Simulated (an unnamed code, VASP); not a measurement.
## Be3CdSe4: VASP beside the unnamed code

Contents of INCAR:

```
  PREC = Accurate
  ENCUT = 520
  EDIFF = 1E-6
  ISMEAR = 0
  SIGMA = 0.1
  LREAL = Auto
  LASPH = True
  NELM = 100
  ALGO = Normal
  ISIF = 2
  LWAVE = False
  LCHARG = False
  GGA = PE
  NBANDS = 56
```

The input KPOINTS:

```
Automatic mesh
0
Gamma
  2 2 2
```

POSCAR

```
Be3CdSe4
1.0
    0.0000000000      0.0000000000     -6.2905973607
    0.0000000000     -6.6053454958      0.0000000000
   -7.6704041967      0.0000000000      0.0000000000
Be Cd Se
6 2 8
Direct
    0.5024424945      0.8172096104      1.0000000000
    0.5027953189      0.3385286968      0.7507062501
    0.5027953189      0.3385286968      0.2492937499
    0.0024424945      0.1827903896      0.5000000000
    0.0027953189      0.6614713032      0.2507062501
    0.0027953189      0.6614713032      0.7492937499
    0.4969236822      0.8377625081      0.5000000000
    0.9969236822      0.1622374919      1.0000000000
    0.1432900321      0.7876690116      1.0000000000
    0.1439325770      0.3511524528      0.7236536077
    0.1439325770      0.3511524528      0.2763463923
    0.5788879995      0.1551063922      1.0000000000
    0.6432900321      0.2123309884      0.5000000000
    0.6439325770      0.6488475472      0.2236536077
    0.6439325770      0.6488475472      0.7763463923
    0.0788879995      0.8448936078      0.5000000000
```

Input for the unnamed code:

```yaml
crystal:
  lattice:
    - [0.0, 0.0, -6.2905973607]
    - [0.0, -6.6053454958, 0.0]
    - [-7.6704041967, 0.0, 0.0]
  atoms:
    - { symbol: Be, position: [0.5024424945, 0.8172096104, 1.0] }
    - { symbol: Be, position: [0.5027953189, 0.3385286968, 0.7507062501] }
    - { symbol: Be, position: [0.5027953189, 0.3385286968, 0.2492937499] }
    - { symbol: Be, position: [0.0024424945, 0.1827903896, 0.5] }
    - { symbol: Be, position: [0.0027953189, 0.6614713032, 0.2507062501] }
    - { symbol: Be, position: [0.0027953189, 0.6614713032, 0.7492937499] }
    - { symbol: Cd, position: [0.4969236822, 0.8377625081, 0.5] }
    - { symbol: Cd, position: [0.9969236822, 0.1622374919, 1.0] }
    - { symbol: Se, position: [0.1432900321, 0.7876690116, 1.0] }
    - { symbol: Se, position: [0.143932577, 0.3511524528, 0.7236536077] }
    - { symbol: Se, position: [0.143932577, 0.3511524528, 0.2763463923] }
    - { symbol: Se, position: [0.5788879995, 0.1551063922, 1.0] }
    - { symbol: Se, position: [0.6432900321, 0.2123309884, 0.5] }
    - { symbol: Se, position: [0.643932577, 0.6488475472, 0.2236536077] }
    - { symbol: Se, position: [0.643932577, 0.6488475472, 0.7763463923] }
    - { symbol: Se, position: [0.0788879995, 0.8448936078, 0.5] }
basis:
  ecutwfc: 420
kpoints:
  mp_grid: { grid: [2, 2, 2] }
hamiltonian:
  xc: pbe
scf:
  occupations: { method: gaussian, width: 0.1 }
  lower_state_search: "off"
output:
  forces: true
  stress: true
  eigenvalues: true
```

Alike in both runs: task single point; functional PBE; k mesh 2 × 2 × 2; occupations gaussian, width 0.1 eV; no spin polarisation.

|  | VASP | unnamed code |
| --- | --- | --- |
| version | VASP 6.6.1 | unnamed code |
| potentials or method | VASP PAW PBE potentials, release 64 (Be, Cd, Se) | scalar-relativistic, plane waves, PAW |
| plane-wave cutoff (eV) | 520 | 420 |
| valence electrons in the cell | 84 | 180 |

The unnamed code gave:

* gap on the k mesh at the Fermi level (eV): 2.50
* least direct gap on the mesh (eV): 2.50
* pressure (GPa): 0.1
* traceless stress, the component that is largest in VASP (GPa): 0.36
* rms of the force components (eV/Å): 0.020

Task: Which values does VASP return?

Result: gap on the k mesh at the Fermi level (eV): 2.50; least direct gap on the mesh (eV): 2.50; pressure (GPa): 0.3; traceless stress, the component that is largest in VASP (GPa): 0.36; rms of the force components (eV/Å): 0.021.

Atom by atom the forces differ by 0.009 eV/Å (rms over components). VASP's potentials hold 84 valence electrons a cell and the unnamed code's 180, so a difference there can come from the potentials and not from the codes.

The k mesh is coarse, so the values compare programs but aren't converged.

Run times:

|  | VASP | unnamed code |
| --- | --- | --- |
| wall time | not given | 8 s |
| run on | 1 core | 1 thread |
| processor | Intel Xeon Platinum 8259CL (Skylake/Cascade Lake) | Intel Xeon 6975P-C (Granite Rapids) |
| launch command | `mpirun -np 1 vasp_std > vasp.out` | `dft run input.yaml --threads 1 --pin off --max-ram 2560MiB --backend cpu --events-out ev --progress --plain --runs-dir out` |

Each time is that of a single run on a shared host, so it is rough. A time includes anything else that the run computed. The unnamed code was a development build. These times show the scale of the cost.
